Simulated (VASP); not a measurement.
# In3GaP4 (Pmm2) in VASP: single point with r2SCAN

Aim: the single point of In3GaP4 with r2SCAN.

Program: VASP 6.6.1. These are calculated values, not measurements. Logs are shortened: lines on timing, memory, paths and dates and some standing lists are left out, and cuts for length are marked.

### 1 The cell of the first run

It takes space group Pmm2 (No. 25, orthorhombic). Conventional cell: a = 4.089 Å, b = 8.195 Å, c = 5.799 Å, α = 90.00°, β = 90.00°, γ = 90.00°. Within 3.1 Å of Ga (site symmetry mm2) lie 4 P at 2.37 to 2.42 Å. P (site symmetry mm2) has 2 Ga at 2.42 Å and 2 In at 2.55 Å within 3.2 Å. P (site symmetry m) has 1 Ga at 2.37 Å and 3 In at 2.55 to 2.57 Å within 3.1 Å. P (site symmetry mm2) has 4 In at 2.54 Å within 3.3 Å. Within 3.4 Å of In (site symmetry m) lie 4 P at 2.54 to 2.55 Å. Within 3.3 Å of In (site symmetry mm2) lie 4 P at 2.54 to 2.57 Å.

### 2 Single point, r2SCAN

The input, POSCAR:

```
In3GaP4
1.0
    4.0890314001      0.0000000000      0.0000000000
    0.0000000000      8.1951560857      0.0000000000
    0.0000000000      0.0000000000      5.7988434845
Ga P In
1 4 3
Direct
    0.0000000000      0.0000000000     -0.0029833126
    0.5000000000      0.0000000000      0.2202250245
    0.0000000000      0.2367587638      0.7610191570
    0.5000000000      0.5000000000      0.2602544660
    0.0000000000      0.7632412362      0.7610191570
    0.5000000000      0.2405618713      0.4996701157
    0.0000000000      0.5000000000      0.0011252766
    0.5000000000      0.7594381287      0.4996701157
```

The input, INCAR.step1:

```
ALGO     = Normal         # electronic algorithm
EDIFF    = 1E-4           # SCF threshold, eV
ENCUT    = 520            # plane-wave cutoff, eV
GGA      = PE             # functional
ISMEAR   = 0              # smearing method
LASPH    = True           # aspherical terms in the spheres
LCHARG   = False          # write CHGCAR
LREAL    = False          # projectors in reciprocal space
LWAVE    = True           # write WAVECAR
NBANDS   = 46             # bands
NELM     = 100            # most SCF steps
PREC     = Accurate       # precision mode
SIGMA    = 0.01           # smearing width, eV
```

The input, INCAR.step2:

```
ALGO     = Normal         # electronic algorithm
EDIFF    = 1E-7           # SCF threshold, eV
ENCUT    = 520            # plane-wave cutoff, eV
ISIF     = 2              # what is computed and relaxed
ISMEAR   = 0              # smearing method
ISTART   = 1            
LASPH    = True           # aspherical terms in the spheres
LCHARG   = False          # write CHGCAR
LMIXTAU  = True         
LREAL    = False          # projectors in reciprocal space
LWAVE    = False          # write WAVECAR
METAGGA  = R2SCAN         # meta-GGA
NBANDS   = 46             # bands
NELM     = 100            # most SCF steps
PREC     = Accurate       # precision mode
SIGMA    = 0.01           # smearing width, eV
```

The input, KPOINTS:

```
k-points
0
Gamma
  6 4 4
```

Potentials or basis: VASP PAW PBE potentials, release 64 (Ga_d, P, In_d).

Command:

```
$ cat potpaw_PBE.64/Ga_d/POTCAR potpaw_PBE.64/P/POTCAR potpaw_PBE.64/In_d/POTCAR > POTCAR
$ cp INCAR.step1 INCAR
$ mpirun -np 1 vasp_std > vasp.out
$ cp INCAR.step2 INCAR
$ mpirun -np 1 vasp_std > vasp.out
```

OUTCAR:

```text
EDIFF = 1E-7
   ENCUT = 520
   ISIF = 2
   ISMEAR = 0
   ISTART = 1
   LASPH = True
   LREAL = False
   METAGGA = R2SCAN
   NELM = 100
   PREC = Accurate

 ion  position               nearest neighbor table
   1  0.000  0.000  0.997-   3 2.37   5 2.37   2 2.42   2 2.42
   2  0.500  0.000  0.220-   1 2.42   1 2.42   8 2.55   6 2.55
   3  0.000  0.237  0.761-   1 2.37   6 2.55   6 2.55   7 2.57
   4  0.500  0.500  0.260-   7 2.54   7 2.54   8 2.54   6 2.54
   5  0.000  0.763  0.761-   1 2.37   8 2.55   8 2.55   7 2.57
   6  0.500  0.241  0.500-   4 2.54   3 2.55   3 2.55   2 2.55   8 3.94
   7  0.000  0.500  0.001-   4 2.54   4 2.54   5 2.57   3 2.57
   8  0.500  0.759  0.500-   4 2.54   5 2.55   5 2.55   2 2.55   6 3.94

  LATTYP: Found a simple orthorhombic cell.
 ALAT       =     4.0890314001
 B/A-ratio  =     1.4181459904
 C/A-ratio  =     2.0041802774

  Lattice vectors:

 A1 = (  -4.0890314001,   0.0000000000,   0.0000000000)
 A2 = (   0.0000000000,   0.0000000000,   5.7988434845)
 A3 = (   0.0000000000,   8.1951560857,   0.0000000000)

Analysis of symmetry for initial positions (statically):
=====================================================================
 Subroutine PRICEL returns:
 Original cell was already a primitive cell.

 Routine SETGRP: Setting up the symmetry group for a
 simple orthorhombic supercell.

 Subroutine GETGRP returns: Found  4 space group operations
 (whereof  4 operations were pure point group operations)
 out of a pool of  8 trial point group operations.

The static configuration has the point symmetry C_2v.

Analysis of symmetry for dynamics (positions and initial velocities):
=====================================================================
 Subroutine PRICEL returns:
 Original cell was already a primitive cell.

 Routine SETGRP: Setting up the symmetry group for a
 simple orthorhombic supercell.

 Subroutine GETGRP returns: Found  4 space group operations
 (whereof  4 operations were pure point group operations)
 out of a pool of  8 trial point group operations.

The dynamic configuration has the point symmetry C_2v.

 Subroutine INISYM returns: Found  4 space group operations
 (whereof  4 operations are pure point group operations),
 and found     1 'primitive' translations

----------------------------------------------------------------------------------------

                                     Primitive cell

  volume of cell :     194.3207

  direct lattice vectors                    reciprocal lattice vectors
     4.089031400  0.000000000  0.000000000     0.244556694  0.000000000  0.000000000
     0.000000000  8.195156086  0.000000000     0.000000000  0.122023301  0.000000000
     0.000000000  0.000000000  5.798843484     0.000000000  0.000000000  0.172448179

  length of vectors
     4.089031400  8.195156086  5.798843484     0.244556694  0.122023301  0.172448179

  position of ions in fractional coordinates (direct lattice)
     0.000000000  0.000000000  0.997016687
     0.500000000  0.000000000  0.220225025
     0.000000000  0.236758764  0.761019157
     0.500000000  0.500000000  0.260254466
     0.000000000  0.763241236  0.761019157
     0.500000000  0.240561871  0.499670116
     0.000000000  0.500000000  0.001125277
     0.500000000  0.759438129  0.499670116

  ion indices of the primitive-cell ions
   primitive index   ion index
                 1           1
                 2           2
                 3           3
                 4           4
                 5           5
                 6           6
                 7           7
                 8           8

----------------------------------------------------------------------------------------

 KPOINTS: k-points

Automatic generation of k-mesh.
 Grid dimensions read from file:
 generate k-points for:    6    4    4

 Generating k-lattice:

  Cartesian coordinates                     Fractional coordinates (reciprocal lattice)
     0.040759449  0.000000000  0.000000000     0.166666667  0.000000000  0.000000000
     0.000000000  0.030505825  0.000000000     0.000000000  0.250000000  0.000000000
     0.000000000  0.000000000  0.043112045     0.000000000  0.000000000  0.250000000

  Length of vectors
     0.040759449  0.030505825  0.043112045

  Shift w.r.t. Gamma in fractional coordinates (k-lattice)
     0.000000000  0.000000000  0.000000000

 Subroutine IBZKPT returns following result:
 ===========================================

 Found     36 irreducible k-points:

 Following reciprocal coordinates:
            Coordinates               Weight
  0.000000  0.000000  0.000000      1.000000
  0.166667  0.000000  0.000000      2.000000
  0.333333  0.000000  0.000000      2.000000
  0.500000  0.000000  0.000000      1.000000
  0.000000  0.250000  0.000000      2.000000
  0.166667  0.250000  0.000000      4.000000
[... 16 lines left out ...]
  0.333333  0.500000  0.250000      4.000000
  0.500000  0.500000  0.250000      2.000000
 [... further k-points ...]
   k-points           NKPTS =     36   k-points in BZ     NKDIM =     36   number of bands    NBANDS=     46
   number of dos      NEDOS =    301   number of ions     NIONS =      8
   total plane-waves  NPLWV =  92160
   dimension x,y,z NGX =    30 NGY =   64 NGZ =   48
   dimension x,y,z NGXF=    60 NGYF=  128 NGZF=   96
   ions per type =               1   4   3
   NGX,Y,Z   is equivalent  to a cutoff of  12.20, 12.98, 13.76 a.u.
   NGXF,Y,Z  is equivalent  to a cutoff of  24.39, 25.97, 27.52 a.u.
 SYSTEM =  unknown system
   PREC   = accura    normal or accurate (medium, high low for compatibility)
   ISTART =      1    job   : 0-new  1-cont  2-samecut
   ICHARG =      0    charge: 1-file 2-atom 10-const
   ISPIN  =      1    spin polarized calculation?
   LNONCOLLINEAR =      F non collinear calculations
   LSORBIT =      F    spin-orbit coupling
   LASPH  =      T    aspherical Exc in radial PAW
   ENCUT  =  520.0 eV  38.22 Ry    6.18 a.u.   7.60 15.24 10.78*2*pi/ulx,y,z
   NELM   =    100;   NELMIN=  2; NELMDL=  0     # of ELM steps
   EDIFF  = 0.1E-06   stopping-criterion for ELM
   LREAL  =      F    real-space projection
   EDIFFG = 0.1E-05   stopping-criterion for IOM
   NSW    =      0    number of steps for IOM
   IBRION =     -1    ionic relax: 0-MD 1-quasi-New 2-CG
   NFREE  =      0    steps in history (QN), initial steepest desc. (CG)
   ISIF   =      2    stress and relaxation
   ISYM   =      2    0-nonsym 1-usesym 2-fastsym
   POTIM  = 0.5000    time-step for ionic-motion
   TEBEG  =    0.0;   TEEND  =   0.0 temperature during run
   PSTRESS=    0.0 pullay stress
   NELECT =      72.0000    total number of electrons
   NUPDOWN=      -1.0000    fix difference up-down
   EMIN   =  10.00;   EMAX   =-10.00  energy-range for DOS
   EFERMI =   0.00;   METHOD = LEGACY
   ISMEAR =     0;   SIGMA  =   0.01  broadening in eV -4-tet -1-fermi 0-gaus
   EFERMI_NEDOS =   21; number of points for ismear=-14 and -15
   IALGO  =     38    algorithm
   IMIX   =      4    mixing-type and parameters
     AMIX     =   0.40;   BMIX     =  1.00
     AMIX_MAG =   1.60;   BMIX_MAG =  1.00
  volume/ion in A,a.u.               =      24.29       163.92
  Fermi-wavevector in a.u.,A,eV,Ry     =   1.175834  2.222004 18.811216  1.382585
  Thomas-Fermi vector in A             =   2.312208
   LORBIT       =      0    0 simple, 1 ext, 2 COOP (PROOUT), +10 PAW based schemes
   METAGGA = R2SCAN    functional components
   LHFCALC =     F    Hartree Fock is set to
   AEXX    =    0.0000 exact exchange contribution
   IVDW    =     0    specifies the selected vdW correction
   LEPSILON=     F    determine dielectric tensor
   LRPA    =     F    only Hartree local field effects (RPA)
 non-spin polarized calculation
 Gauss-broadening in eV      SIGMA  =   0.01
  energy-cutoff  :      520.00
  volume of cell :      194.32
 maximum number of plane-waves:      5262
   NGX = 15   NGY = 31   NGZ = 21

 number of electron      71.9999983 magnetization

 Free energy of the ion-electron system (eV)
  ---------------------------------------------------
  ext. energy  EPLUGINS =         0.00000000
  ---------------------------------------------------
  free energy    TOTEN  =      -118.21846578 eV

  energy without entropy =     -118.21846578  energy(sigma->0) =     -118.21846578

 E-fermi :   4.8871     XC(G=0):  -9.9615

 val. band max:        4.7835672168   @ k =   0.0000   0.0000   0.0000
 cond. band min:       5.9603767888   @ k =   0.0000   0.0000   0.0000
 fundamental gap:      1.1768095720
 Fermi energy:         4.8870816098

 k-point     1 :       0.0000    0.0000    0.0000
  band No.  band energies     occupation
      1     -10.2961      2.00000
      2     -10.2816      2.00000
      3     -10.2257      2.00000
      4     -10.1763      2.00000
      5     -10.1476      2.00000
      6     -10.0608      2.00000
[... 38 lines left out ...]
     45      10.1201      0.00000
     46      10.4913      0.00000

 k-point     2 :       0.1667    0.0000    0.0000
  band No.  band energies     occupation
      1     -10.2909      2.00000
      2     -10.2841      2.00000
      3     -10.2343      2.00000
      4     -10.1743      2.00000
      5     -10.1503      2.00000
      6     -10.0578      2.00000
[... 38 lines left out ...]
     45       9.3461      0.00000
     46       9.8523      0.00000

 k-point     3 :       0.3333    0.0000    0.0000
  band No.  band energies     occupation
      1     -10.2898      2.00000
      2     -10.2870      2.00000
      3     -10.2443      2.00000
      4     -10.1701      2.00000
      5     -10.1557      2.00000
      6     -10.0674      2.00000
[... 38 lines left out ...]
     45      10.3048      0.00000
     46      10.5141      0.00000

 k-point     4 :       0.5000    0.0000    0.0000
  band No.  band energies     occupation
      1     -10.2931      2.00000
      2     -10.2895      2.00000
      3     -10.2447      2.00000
      4     -10.1678      2.00000
      5     -10.1583      2.00000
      6     -10.0784      2.00000
[... 920 lines left out ...]
     45      10.2671      0.00000
     46      10.3951      0.00000

 k-point    23 :       0.3333    0.5000    0.2500
  band No.  band energies     occupation
      1     -10.2858      2.00000
      2     -10.2841      2.00000
      3     -10.2413      2.00000
      4     -10.1692      2.00000
      5     -10.1558      2.00000
      6     -10.0526      2.00000
[... 38 lines left out ...]
     45      10.5016      0.00000
     46      10.6353      0.00000

 k-point    24 :       0.5000    0.5000    0.2500
  band No.  band energies     occupation
      1     -10.2875      2.00000
      2     -10.2865      2.00000
      3     -10.2425      2.00000
      4     -10.1672      2.00000
      5     -10.1583      2.00000
      6     -10.0660      2.00000
[... 38 lines left out ...]
     45      11.0887      0.00000
     46      11.2967      0.00000

 [... further k-points ...]
[... 5 lines left out ...]
  --------------------------------------------------------------------------------------
  -------------------------------------------------------------------------------------
  Total       -0.1066263     -0.1181275     -0.1311620      0.0000000      0.0000000      0.0000000
  in kB       -0.8791356     -0.9739634     -1.0814326      0.0000000      0.0000000      0.0000000
  external PRESSURE =      -0.9781772 kB  Pullay stress =       0.0000000 kB

 VOLUME and BASIS-vectors are now :
 -----------------------------------------------------------------------------
  energy-cutoff  :      520.00
  volume of cell :      194.32
      direct lattice vectors                 reciprocal lattice vectors
     4.089031400  0.000000000  0.000000000     0.244556694  0.000000000  0.000000000
     0.000000000  8.195156086  0.000000000     0.000000000  0.122023301  0.000000000
     0.000000000  0.000000000  5.798843484     0.000000000  0.000000000  0.172448179

 POSITION                                       TOTAL-FORCE (eV/Angst)
 -----------------------------------------------------------------------------------
      0.00000      0.00000      5.78154         0.000000      0.000000     -0.002471
      2.04452      0.00000      1.27705         0.000000      0.000000      0.009909
      0.00000      1.94028      4.41303         0.000000      0.001128     -0.003525
      2.04452      4.09758      1.50917         0.000000      0.000000     -0.004083
      0.00000      6.25488      4.41303         0.000000     -0.001128     -0.003525
      2.04452      1.97144      2.89751         0.000000      0.001471     -0.001060
      0.00000      4.09758      0.00653         0.000000      0.000000      0.005815
      2.04452      6.22371      2.89751         0.000000     -0.001471     -0.001060
 -----------------------------------------------------------------------------------
    total drift:                                0.000000      0.000000     -0.000420

  FREE ENERGIE OF THE ION-ELECTRON SYSTEM (eV)
  ---------------------------------------------------
  free  energy   TOTEN  =      -118.2184657785 eV

  energy  without entropy=     -118.2184657785  energy(sigma->0) =     -118.21846578
```

Wall time 13 min (1 thread of Intel Xeon Platinum 8488C (Sapphire Rapids), shared host); peak memory 0.49 GiB.

What came out:

```
Free energy            : -118.2185 eV
Pressure               : -0.1 GPa
Largest force          : 0.010 eV/Å
Band gap on the k mesh : 1.18 eV
```

Forces in eV/Å, atoms in the order of the input:
```
Ga   0.000  0.000 -0.002
P    0.000  0.000  0.010
P    0.000  0.001 -0.004
P    0.000  0.000 -0.004
P    0.000 -0.001 -0.004
In   0.000  0.001 -0.001
In   0.000  0.000  0.006
In   0.000 -0.001 -0.001
```

Caveat: the PAW data sets were made with another functional, which shifts forces and pressure a little; spin-orbit coupling is left out, which moves the levels of the heavy elements. A k mesh can miss the band edges.
